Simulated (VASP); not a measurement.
# LiLa4Ga3O12 (a cell with a defect) in VASP: notebook, part 2 of 2

VASP 6.6.1.

## Step 3: Single point, PBEsol, collinear spin

INCAR

```
PREC = Accurate ; ENCUT = 650
EDIFF = 1E-6 ; ISMEAR = -1
SIGMA = 0.05 ; LREAL = Auto
LASPH = T ; NELM = 200
ALGO = Normal ; ISIF = 2
LWAVE = F ; LCHARG = F
ISPIN = 2 ; MAGMOM = 0 0 0 0 0 0 0 0 0.167 0.167 0 0 0 0 0 0 0.167 0.167 0 0 0 0 0 0 0.167 0.167 0 0 0.167 0.167 0 0 0.167 0.167 0.167 0.167 0 0 0 0
LORBIT = 11 ; LMAXMIX = 6
GGA = PS ; ISYM = -1
NBANDS = 188 ; GGA_COMPAT = F
```

KPOINTS

```
explicit points
1
Reciprocal
  0.25000000   0.25000000   0.25000000 1
```

POSCAR

```
LiLa4Ga3O12
1.0
    7.7293080000      0.0000000000      0.0000000000
    0.0000000000      7.7293080000      0.0000000000
    0.0000000000      0.0000000000      7.7293080000
La Li Ga O
8 2 6 24
Direct
    0.0045820000      0.9951500000      0.9812930000
    0.0037450000      0.9910300000      0.4884390000
    0.0103020000      0.4741120000      0.9880590000
    0.0091080000      0.4812830000      0.4823450000
    0.4899810000      0.0182550000      0.0169450000
    0.4888060000      0.0254810000      0.5112310000
    0.4953550000      0.5085000000      0.0108150000
    0.4945180000      0.5044200000      0.5179490000
    0.2495590000      0.2497740000      0.2496320000
    0.2495270000      0.2497850000      0.7496230000
    0.2495680000      0.7497870000      0.2496500000
    0.2495440000      0.7497850000      0.7496460000
    0.7495610000      0.2497830000      0.2496420000
    0.7495530000      0.2497990000      0.7496490000
    0.7495520000      0.7497870000      0.2496370000
    0.7495420000      0.7497880000      0.7496400000
    0.2148490000      0.2236020000      0.0017550000
    0.2841610000      0.2760430000      0.4974940000
    0.2910420000      0.7740730000      0.9998000000
    0.2080490000      0.7254870000      0.4994920000
    0.7838250000      0.2192600000      0.9986600000
    0.7152800000      0.2803130000      0.5006290000
    0.7025600000      0.7827800000      0.9998150000
    0.7965640000      0.7168130000      0.4994640000
    0.9937560000      0.2176560000      0.2804110000
    0.9945920000      0.2845730000      0.7217570000
    0.9985240000      0.7985100000      0.2177390000
    0.9980640000      0.7187070000      0.7970070000
    0.5053630000      0.2818960000      0.2189090000
    0.5044980000      0.2150240000      0.7775560000
    0.5005910000      0.7010580000      0.2815060000
    0.5010230000      0.7808970000      0.7022810000
    0.2894780000      0.9932540000      0.2746830000
    0.2145060000      0.9944410000      0.7274110000
    0.2095970000      0.5063220000      0.2246260000
    0.2845740000      0.5051400000      0.7718590000
    0.7047520000      0.9979760000      0.2833930000
    0.7900610000      0.9977380000      0.7188800000
    0.7943620000      0.5015910000      0.2159070000
    0.7090290000      0.5018510000      0.7803830000
```

Potentials or basis: VASP PAW PBE potentials, release 64 (La, Li_sv, Ga_d, O).

Launch:

```bash
$ cat potpaw_PBE.64/La/POTCAR potpaw_PBE.64/Li_sv/POTCAR potpaw_PBE.64/Ga_d/POTCAR potpaw_PBE.64/O/POTCAR > POTCAR
$ mpirun -np 1 vasp_std > vasp.out
```

OUTCAR:

```text
PREC = Accurate
   ENCUT = 650
   EDIFF = 1E-6
   ISMEAR = -1
   LREAL = Auto
   LASPH = T
   NELM = 200
   ISIF = 2
   ISPIN = 2
   LORBIT = 11
   GGA = PS
   ISYM = -1

 ion  position               nearest neighbor table
   1  0.005  0.995  0.981-  27 2.38  17 2.41  21 2.44  34 2.55  28 2.57  38 2.62  19 2.80  12 3.22
                            16 3.27
   2  0.004  0.991  0.488-  25 2.38  38 2.43  34 2.46  27 2.57  20 2.59  24 2.66  33 2.76  37 2.80
                            11 3.24  15 3.28
   3  0.010  0.474  0.988-  28 2.40  35 2.40  39 2.44  17 2.50  26 2.53  21 2.64  36 2.71  10 3.13
                            14 3.23
   4  0.009  0.481  0.482-  26 2.40  20 2.44  24 2.46  35 2.53  25 2.57  39 2.65  18 2.66  22 2.76
                            13 3.23
   5  0.490  0.018  0.017-  30 2.40  19 2.44  23 2.46  33 2.53  29 2.57  37 2.65  17 2.66  21 2.76
                            13 3.23
   6  0.489  0.025  0.511-  32 2.40  33 2.40  37 2.44  18 2.50  30 2.53  22 2.64  34 2.71  10 3.13
                            14 3.23
   7  0.495  0.508  0.011-  29 2.38  40 2.43  36 2.46  31 2.57  19 2.59  23 2.66  35 2.76  39 2.80
                            11 3.24  15 3.28
   8  0.495  0.504  0.518-  31 2.38  18 2.41  22 2.44  36 2.55  32 2.57  40 2.62  20 2.80  12 3.22
                            16 3.27
   9  0.250  0.250  0.250-  18 1.95  17 1.95  29 2.01  25 2.01  33 2.02  35 2.02
  10  0.250  0.250  0.750-  18 1.98  17 1.98  34 2.00  36 2.00  26 2.00  30 2.00   6 3.13   3 3.13

  11  0.250  0.750  0.250-  33 1.92  35 1.92  19 1.97  20 1.97  31 1.99  27 1.99   2 3.24   7 3.24

  12  0.250  0.750  0.750-  36 1.92  34 1.92  19 1.97  20 1.97  28 1.99  32 1.99   1 3.22   8 3.22
[... 19 lines left out ...]
  27  0.999  0.799  0.218-  15 1.98  11 1.99   1 2.38   2 2.57
  28  0.998  0.719  0.797-  16 1.97  12 1.99   3 2.40   1 2.57
  29  0.505  0.282  0.219-  13 1.92   9 2.01   7 2.38   5 2.57
  30  0.504  0.215  0.778-  14 1.93  10 2.00   5 2.40   6 2.53
  31  0.501  0.701  0.282-  15 1.98  11 1.99   8 2.38   7 2.57
[... 375 lines left out ...]
  band No.  band energies     occupation
      1     -35.1119      1.00000
      2     -35.0756      1.00000
      3     -23.5587      1.00000
      4     -23.5378      1.00000
      5     -23.4737      1.00000
      6     -23.4596      1.00000
[... 162 lines left out ...]
    169      11.3418      0.00000
    170      11.3762      0.00000
 [bands above 170 left out]

------------------------ aborting loop because EDIFF is reached ----------------------------------------

  FORCE on cell =-STRESS in cart. coord.  units (eV):
  Direction    XX          YY          ZZ          XY          YZ          ZX
  --------------------------------------------------------------------------------------
  -------------------------------------------------------------------------------------
  Total        3.6057318      6.6313306      4.9052926      1.4721027      0.0462220      2.7030011
  in kB       12.5107158     23.0085590     17.0197688      5.1077171      0.1603753      9.3785341
  external PRESSURE =      17.5130145 kB  Pullay stress =       0.0000000 kB

 VOLUME and BASIS-vectors are now :
 -----------------------------------------------------------------------------
  energy-cutoff  :      650.00
  volume of cell :      461.77
      direct lattice vectors                 reciprocal lattice vectors
     7.729308000  0.000000000  0.000000000     0.129377688  0.000000000  0.000000000
     0.000000000  7.729308000  0.000000000     0.000000000  0.129377688  0.000000000
     0.000000000  0.000000000  7.729308000     0.000000000  0.000000000  0.129377688

 POSITION                                       TOTAL-FORCE (eV/Angst)
 -----------------------------------------------------------------------------------
      0.03542      7.69182      7.58472         0.016639      0.005927     -0.014418
      0.02895      7.65998      3.77530         0.038035     -0.010525      0.008390
      0.07963      3.66456      7.63701         0.026212     -0.005160      0.000692
      0.07040      3.71998      3.72819         0.012378      0.005366      0.001653
      3.78721      0.14110      0.13097        -0.010834     -0.003858     -0.001848
      3.77813      0.19695      3.95146        -0.026532      0.007069      0.000539
[... 32 lines left out ...]
      6.13987      3.87695      1.66881         0.000680     -0.028180     -0.004716
      5.48030      3.87896      6.03182        -0.030200     -0.002626      0.006726
 -----------------------------------------------------------------------------------
    total drift:                               -0.009662     -0.006220     -0.014714

  FREE ENERGIE OF THE ION-ELECTRON SYSTEM (eV)
  ---------------------------------------------------
  free  energy   TOTEN  =      -295.4347553298 eV

  energy  without entropy=     -295.3170623727  energy(sigma->0) =     -295.37590885

 total charge

# of ion       s       p       d       f       tot
--------------------------------------------------
    1        2.029   5.685   0.619   0.229   8.563
    2        2.027   5.682   0.603   0.223   8.536
    3        2.030   5.685   0.620   0.232   8.567
    4        2.029   5.684   0.606   0.226   8.544
    5        2.029   5.684   0.606   0.226   8.544
    6        2.030   5.685   0.620   0.232   8.566
[... 32 lines left out ...]
   39        1.552   3.461   0.000   0.000   5.013
   40        1.553   3.464   0.000   0.000   5.018
--------------------------------------------------
tot         61.738 132.969  66.733   1.820 263.261

 magnetization (x)

# of ion       s       p       d       f       tot
--------------------------------------------------
    1       -0.001   0.006  -0.008  -0.002  -0.005
    2       -0.001   0.008  -0.004  -0.001   0.001
    3       -0.001   0.008  -0.009  -0.003  -0.005
    4       -0.001   0.008  -0.007  -0.002  -0.003
    5       -0.001   0.008  -0.007  -0.002  -0.003
    6       -0.001   0.008  -0.009  -0.003  -0.005
[... 32 lines left out ...]
   39        0.001   0.060   0.000   0.000   0.061
   40        0.001   0.070   0.000   0.000   0.071
--------------------------------------------------
tot          0.009   3.372   0.006  -0.019   3.368
```

stdout:

```text
POSCAR found type information on POSCAR LaLiGaO
 POSCAR found :  4 types and      40 ions
 scaLAPACK will be used
 -----------------------------------------------------------------------------
|                                                                             |
|                                                                             |
|     You enforced a specific xc type in the INCAR file but a different       |
|     I HOPE YOU KNOW WHAT YOU ARE DOING!                                     |
|                                                                             |
 -----------------------------------------------------------------------------

 LDA part: xc-table for (Slater+PW92), standard interpolation
 POSCAR, INCAR and KPOINTS ok, starting setup
 FFT: planning ... GRIDC
 FFT: planning ... GRID_SOFT
 FFT: planning ... GRID
 WAVECAR not read
 entering main loop
```

Wall time 14 min (1 thread of AMD EPYC 9R14 (Zen 4), shared host); peak memory 0.88 GiB.

Results:

```
Free energy                                           : -295.4348 eV
Pressure                                              : 1.8 GPa
Largest force                                         : 0.062 eV/Å
Net moment                                            : 3.91 μB per cell
Site moments                                          : La -0.01, +0.00, -0.00 (each value once); Li -0.00, +0.00; Ga +0.00, +0.01, -0.00 (each value once); O +0.44, +0.08, +0.06, +0.19, +0.17, +0.07 (each value once) μB
Valence electrons inside the program's atomic spheres : La 8.56, 8.54, 8.57 (each value once); Li 2.11; Ga 11.81, 11.82, 11.73, 11.74 (each value once); O 4.91, 5.02, 5.01, 4.98 (each value once)
```

Forces on the atoms (eV/Å):
```
La   0.017  0.006 -0.014
La   0.038 -0.011  0.008
La   0.026 -0.005  0.001
La   0.012  0.005  0.002
La  -0.011 -0.004 -0.002
La  -0.027  0.007  0.001
La  -0.039  0.010 -0.007
La  -0.016 -0.006  0.016
Li  -0.001  0.000 -0.002
Li   0.000  0.000 -0.002
Ga  -0.002  0.000  0.000
Ga   0.000  0.001 -0.002
Ga  -0.002  0.000  0.000
Ga  -0.002 -0.001 -0.001
Ga   0.000  0.000  0.000
Ga  -0.001  0.001  0.000
O    0.016 -0.026 -0.003
O   -0.012  0.024  0.006
O    0.022  0.023  0.003
O   -0.020 -0.022 -0.003
O    0.018 -0.011  0.010
O   -0.016  0.012 -0.011
O   -0.012  0.017  0.015
O    0.009 -0.017 -0.015
O    0.013 -0.003  0.010
O    0.045  0.000 -0.021
O   -0.056  0.018  0.004
O   -0.007 -0.016  0.034
O   -0.013  0.004 -0.010
O   -0.045 -0.001  0.021
O    0.054 -0.020 -0.002
O    0.007  0.014 -0.036
O    0.008  0.058  0.019
O    0.001  0.047 -0.021
O   -0.007 -0.058 -0.021
O    0.001 -0.047  0.023
O   -0.001  0.026  0.005
O    0.033  0.004 -0.006
O    0.001 -0.028 -0.005
O   -0.030 -0.003  0.007
```

Levels at points of the mesh, in eV from the Fermi level:
Spin up:
| k point | band 156 | band 157 | band 158 | band 159 | band 160 | band 161 | band 162 | band 163 | band 164 | band 165 |
| --- | --- | --- | --- | --- | --- | --- | --- | --- | --- | --- |
| (0.25, 0.25, 0.25) | -0.37 | -0.32 | -0.30 | -0.22 | -0.18 | 4.85 | 4.92 | 5.00 | 5.01 | 5.04 |
Spin down:
| k point | band 154 | band 155 | band 156 | band 157 | band 158 | band 159 |
| --- | --- | --- | --- | --- | --- | --- |
| (0.25, 0.25, 0.25) | -0.19 | -0.15 | -0.03 | 0.03 | 0.13 | 0.15 |

Caveat: a moment this small can come from the mesh or the smearing; the PAW data sets were made with another functional, which shifts forces and pressure a little; spin-orbit coupling is left out, which moves the levels of the heavy elements.
